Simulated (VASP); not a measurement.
CaO: single point with LDA

Crystal: CaO.

```
Ca O
1.0
     0.00000    2.35368    2.35368
     2.35368    0.00000    2.35368
     2.35368    2.35368    0.00000
Ca O
1 1
Direct
  0.00000 0.00000 0.00000
  0.50000 0.50000 0.50000
```

| Quantity | Value |
| --- | --- |
| Program | VASP 6.6.1 |
| Task | single point |
| Functional | LDA |
| Potentials or basis | VASP PAW LDA potentials, release 64 (Ca_sv, O) |
| Cutoff | 600 eV |
| k mesh | 8 × 8 × 8 |
| Occupations | gaussian, width 0.01 eV |
| Spin | no spin polarisation |
| Dipole correction | no |
| Further INCAR settings | ALGO = Normal; EDIFF = 1e-06; NBANDS = 15 |

```json
{
 "Pressure": "0.9 GPa",
 "Band gap on the k mesh": "3.42 eV (least direct gap 3.78 eV)"
}
```

Levels at points of the mesh, in eV from the valence-band top:
```csv
k point,band 6,band 7,band 8,band 9,band 10,band 11
"(0.00, 0.00, 0.00)",0.00,0.00,0.00,5.09,6.25,6.25
"(0.50, 0.00, 0.00)",-2.86,-1.36,-1.36,7.25,8.65,8.65
"(0.50, 0.50, 0.00)",-1.27,-0.36,-0.36,3.42,8.49,9.23
```

It took 10 s on 1 thread of Intel Xeon 8481C (shared host), peak memory 0.15 GiB.

A k mesh can miss the band edges.
